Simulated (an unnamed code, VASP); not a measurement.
**NiSO: VASP beside the unnamed code**

```
Ni O S
1.0
     3.41441    0.00000    0.00000
    -1.70721    2.95697    0.00000
     0.00000    0.00000   29.09659
Ni O S
1 1 1
Cartesian
  0.0000 1.9713 9.0024
  1.7072 0.9857 9.8455
  1.7072 0.9857 8.1520
```

Alike in both runs: task single point; functional PBE; k mesh 12 × 12 × 1; no spin polarisation.

```csv
,VASP,unnamed code
version,VASP 6.6.1,unnamed code
potentials or method,"VASP PAW PBE potentials, release 64 (Ni_sv_GW, O, S)","plane waves, PAW"
plane-wave cutoff (eV),520,420
occupations,"gaussian, width 0.01 eV",fixed
valence electrons in the cell,30,30
```

```tsv
	VASP	unnamed code	unnamed code less VASP
gap on the k mesh at the Fermi level (eV)	0.44	0.43	-0.012
rms of the force components (eV/Å)	0.198	0.212	+0.0139
```

Atom by atom the forces differ by 0.014 eV/Å (rms over components).

How long it took:

- unnamed code: 6.2 s of wall time on 2 threads of an Arm Neoverse V2, started by `dft run input.yaml --threads 2 --pin off --max-ram 2764MiB --backend cpu --events-out ev --progress --plain --runs-dir out`.

Each run was timed once on a host shared with other jobs, which can slow it. A time includes anything else that the run computed. The unnamed code was a development build. These times show the scale of the cost.
